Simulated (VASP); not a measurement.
A run of VASP 6.6.1:

File INCAR:

```
SYSTEM = RaF2
PREC     = Accurate       ! precision mode
ENCUT    = 520            ! plane-wave cutoff, eV
EDIFF    = 1E-6           ! SCF threshold, eV
ISMEAR   = 0              ! smearing method
SIGMA    = 0.05           ! smearing width, eV
LREAL    = .FALSE.        ! projectors in reciprocal space
LASPH    = .TRUE.         ! aspherical terms in the spheres
NELM     = 100            ! most SCF steps
ALGO     = Normal         ! electronic algorithm
ISIF     = 2              ! what is computed and relaxed
LWAVE    = .FALSE.        ! write WAVECAR
LCHARG   = .TRUE.         ! write CHGCAR
GGA      = PE             ! functional
LELF     = .TRUE.         ! ELF
LVHAR    = .TRUE.       
NBANDS   = 19             ! bands
```

The input KPOINTS:

```
Automatic mesh
0
G
  6 6 4
  0 0 0
```

The input POSCAR:

```
RaF2
1.0
    4.0951161940      0.0000000000      0.0000000000
   -2.0475580970      3.5464746554      0.0000000000
    0.0000000000      0.0000000000      6.6062723507
Ra F
1 2
Direct
    0.0000000000      0.0000000000      0.0000000000
    0.3333333333      0.6666666667      0.2520000000
    0.6666666667      0.3333333333      0.7480000000
```

Potentials or basis: VASP PAW PBE potentials, release 64 (Ra_sv, F).

The run is started by

```console
$ cat potpaw_PBE.64/Ra_sv/POTCAR potpaw_PBE.64/F/POTCAR > POTCAR
$ mpirun -np 1 vasp_std > vasp.out
```

Hardware: 1 thread of AMD EPYC 7R13 Processor (Zen 3) (shared host).

Task: Estimate the wall time of this run.

Result: Run time: 41 s on 1 thread of AMD EPYC 7R13 Processor (Zen 3), with other jobs on the host, peak memory 0.2 GiB. Counts: scf iterations 19, k points 24.
